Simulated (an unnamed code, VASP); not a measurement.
**IrSe in VASP and in the unnamed code**

```
CELL_PARAMETERS angstrom
-0.03124 2.80514 2.79878
2.73156 -0.01456 2.78211
2.72710 2.78402 -0.01011
ATOMIC_POSITIONS crystal
Ir 0.00050 0.00738 0.99462
Se 0.24950 0.24262 0.25538
```

Change from the starting cell: all atoms moved at random (sigma 0.03 Å), cell strained at random (1 %).

Alike in both runs: task single point; functional PBE; k mesh 10 × 10 × 10; occupations gaussian, width 0.05 eV; no spin polarisation.

|  | VASP | unnamed code |
| --- | --- | --- |
| version | VASP 6.6.1 | unnamed code |
| potentials or method | VASP PAW PBE potentials, release 64 (Ir, Se), cutoff 520 eV | scalar-relativistic, plane waves, PAW |
| valence electrons in the cell | 15 | 33 |

|  | VASP | unnamed code | unnamed code less VASP |
| --- | --- | --- | --- |
| gap on the k mesh at the Fermi level (eV) | none | none | - |
| pressure (GPa) | 0.9 | 0.5 | -0.36 |
| traceless stress, the component that is largest in VASP (GPa) | 2.76 | 2.63 | -0.125 |
| rms of the force components (eV/Å) | 0.415 | 0.403 | -0.0118 |

Atom by atom the forces differ by 0.012 eV/Å (rms over components). A gap of «none» marks a metal or a gap that the smearing closes. The functional is the same, so the differences come from potentials, cutoffs and numerics. VASP's potentials hold 15 valence electrons a cell and the unnamed code's 33, so a difference there can come from the potentials and not from the codes.

Spin-orbit coupling is off throughout.

Time and hardware:

|  | VASP | unnamed code |
| --- | --- | --- |
| wall time | not given | 16 s |
| run on | 1 core | 2 threads |
| processor | Intel Xeon 6975P-C (Granite Rapids) | Arm Neoverse V2 |
| launch command | `mpirun -np 1 vasp_std > vasp.out` | `dft run input.yaml --threads 2 --pin off --max-ram 2662MiB --backend cpu --events-out ev --progress --plain --runs-dir out` |

Each time is that of a single run on a host shared with other jobs, which can slow it. A time includes anything else that the run computed. The unnamed code was a development build. These times show the scale of the cost.
